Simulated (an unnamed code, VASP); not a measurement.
## WS2: VASP beside the unnamed code

```
S W
1.0
     3.12555    0.00000    0.00000
    -1.56278    2.70681    0.00000
     0.00000    0.00000   24.76797
S W
2 1
Cartesian
  1.5628 0.9023 14.4479
  1.5628 0.9023 17.6076
  -1.5628 2.7068 16.0510
```

Alike in both runs: task single point; functional LDA; k mesh 12 × 12 × 1; occupations gaussian, width 0.04 eV; no spin polarisation.

|  | VASP | unnamed code |
| --- | --- | --- |
| version | VASP 6.6.1 | unnamed code |
| potentials or method | VASP PAW LDA potentials, release 64 (S, W_sv), cutoff 400 eV | scalar-relativistic, plane waves, PAW |
| valence electrons in the cell | 26 | 26 |

|  | VASP | unnamed code | unnamed code less VASP |
| --- | --- | --- | --- |
| gap on the k mesh at the Fermi level (eV) | 1.94 | 1.94 | -0.003 |
| least direct gap on the mesh (eV) | 2.05 | 2.04 | -0.012 |
| rms of the force components (eV/Å) | 0.350 | 0.360 | +0.0103 |

LDA's correlation is that of Perdew and Zunger in VASP and of Perdew and Wang (1992) in the unnamed code. The unnamed code's warnings: xc potential rough in thin density.

Neither program's run includes spin-orbit coupling.

How long it took:

- unnamed code: 4.7 s of wall time on 2 threads of an Intel Xeon Platinum 8375C (Ice Lake), started by `dft run input.yaml --threads 2 --pin off --max-ram 5120MiB --backend cpu --events-out ev --progress --plain --runs-dir out`.

Each time is that of a single run on a host shared with other jobs, which can slow it. A time includes anything else that the run computed. The unnamed code was a development build. These times show the scale of the cost.
